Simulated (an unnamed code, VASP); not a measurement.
**BAs in VASP and in the unnamed code**

INCAR

```
SYSTEM = BAs
  PREC = Accurate
  ENCUT = 450
  EDIFF = 1E-7
  ISMEAR = 0
  SIGMA = 0.02
  LREAL = .False.
  LASPH = .True.
  NELM = 120
  ALGO = Normal
  ISIF = 2
  LWAVE = .False.
  LCHARG = .False.
  IBRION = 2
  NSW = 60
  EDIFFG = -0.002
  GGA_COMPAT = .False.
  NELMIN = 4
```

KPOINTS

```
Automatic mesh
0
Gamma
  8 8 8
  0 0 0
```

Contents of POSCAR:

```
BAs
1.0
    0.0000000000      2.3896479835      2.3517921739
    2.3896479835      0.0000000000      2.3517921739
    2.3896479835      2.3896479835      0.0000000000
B As
1 1
Direct
    0.0000000000      0.0000000000      0.0000000000
    0.2500000000      0.2500000000      0.2500000000
```

Input for the unnamed code:

```yaml
crystal:
  lattice:
    - [0.0, 2.3896479884, 2.3517921786]
    - [2.3896479884, 0.0, 2.3517921786]
    - [2.3896479884, 2.3896479884, 0.0]
  atoms:
    - { symbol: B, position: [0.0, 0.0, 0.0] }
    - { symbol: As, position: [0.25, 0.25, 0.25] }
basis:
  ecutwfc: 420
kpoints:
  mp_grid: { grid: [8, 8, 8] }
hamiltonian:
  xc: lda
  pseudopotentials: { kind: paw, paw: { folder: soft_1 } }
scf:
  occupations: { method: gaussian, width: 0.02 }
output:
  forces: true
  stress: true
  eigenvalues: true
relax:
  adjacent_minimum: "off"
  f_tol: 0.002
  max_steps: 40
```

Change from the starting cell: strained cell.

Alike in both runs: task relaxation of the atoms; functional LDA; k mesh 8 × 8 × 8; occupations gaussian, width 0.02 eV; no spin polarisation.

```csv
,VASP,unnamed code
version,VASP 6.6.1,unnamed code
potentials or method,"VASP PAW LDA potentials, release 64 (B, As)","scalar-relativistic, plane waves, PAW"
plane-wave cutoff (eV),450,420
valence electrons in the cell,8,18
```

VASP gave:

| Quantity | Value |
| --- | --- |
| gap on the k mesh at the Fermi level, each at its own relaxed structure (eV) | 0.88 |

Q: What did the unnamed code give for the same quantities?

A: gap on the k mesh at the Fermi level, each at its own relaxed structure (eV): 0.89.

The unnamed code warns that its potentials were made for another functional, while VASP's fit it. LDA's correlation is that of Perdew and Zunger in VASP and of Perdew and Wang (1992) in the unnamed code. VASP's potentials hold 8 valence electrons a cell and the unnamed code's 18, so a difference there can come from the potentials and not from the codes. The unnamed code's warnings: stress scf threshold loose.

Noted on VASP's run: the relaxation stopped at its first step, so nothing moved.

Run times:

- unnamed code: 0.77 s of wall time on 4 threads of an AMD EPYC 7R13 (Zen 3), started by `dft run input.yaml --threads 4 --pin off --max-ram 10240MiB --backend cpu --events-out ev --progress --plain --runs-dir out`.

Each time is that of a single run on a shared host, so it is rough. The unnamed code's time covers its whole relaxation. The unnamed code was a development build. These times show the scale of the cost.
